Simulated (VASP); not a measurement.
Wanted: the native input for a VASP 6.6.1 run.

- Task: single point
- Functional: PBE
- Dispersion: D3(BJ)
- Potentials or basis: VASP PAW PBE potentials, release 64 (La, Si)
- Cutoff: 400 eV
- k mesh: 12 × 12 × 1
- Occupations: gaussian, width 0.1 eV
- Spin: no spin polarisation
- Dipole correction: yes
- Further INCAR settings: ALGO = Normal; EDIFF = 1e-06; NBANDS = 16; NELMDL = -8

The structure of LaSi2 lies in POSCAR:

```
LaSi2
1.0
    3.9353702437      0.0000000000      0.0000000000
   -1.9676851219      3.4081306043      0.0000000000
    0.0000000000      0.0000000000     30.0000000000
La Si
1 2
Direct
    0.0000000000      0.0000000000      0.5735640943
    0.3333333333      0.6666666667      0.5068106508
    0.6666666667      0.3333333333      0.4862919214
```

This cell differs from its parent crystal: biaxial strain +0.020, then relaxed in part.

One way to write it, as run:

INCAR

```
SYSTEM = LaSi2
PREC = Accurate
ENCUT = 400
EDIFF = 1E-6
ISMEAR = 0
SIGMA = 0.1
LREAL = .False.
LASPH = .True.
NELM = 200
ALGO = Normal
ISIF = 2
LWAVE = .False.
LCHARG = .False.
LDIPOL = .True.
IDIPOL = 3
DIPOL = 0.5 0.5 0.522
GGA = PE
IVDW = 12
NBANDS = 16
GGA_COMPAT = .False.
LMAXMIX = 6
NELMDL = -8
```

KPOINTS

```
regular mesh
0
Gamma
  12 12 1
  0 0 0
```

Potentials or basis: VASP PAW PBE potentials, release 64 (La, Si).

The run is started by

```sh
$ cat potpaw_PBE.64/La/POTCAR potpaw_PBE.64/Si/POTCAR > POTCAR
$ mpirun -np 1 vasp_std > vasp.out
```

Results of the run:

```
Largest force              : 0.009 eV/Å
Band gap on the k mesh     : zero (an odd number of electrons rules out a gap without spin polarisation)
Dispersion energy per atom : -0.221 eV
```

Caveat: the cell differs from its parent crystal (biaxial strain +0.020, then relaxed in part); spin-orbit coupling is left out, which moves the levels of the heavy elements; an odd number of electrons without spin polarisation forces a metal; a magnetic or distorted state may lie lower.

Wall time 4 min on 1 thread of Intel Xeon 8481C, on a shared host, peak memory 0.46 GiB.
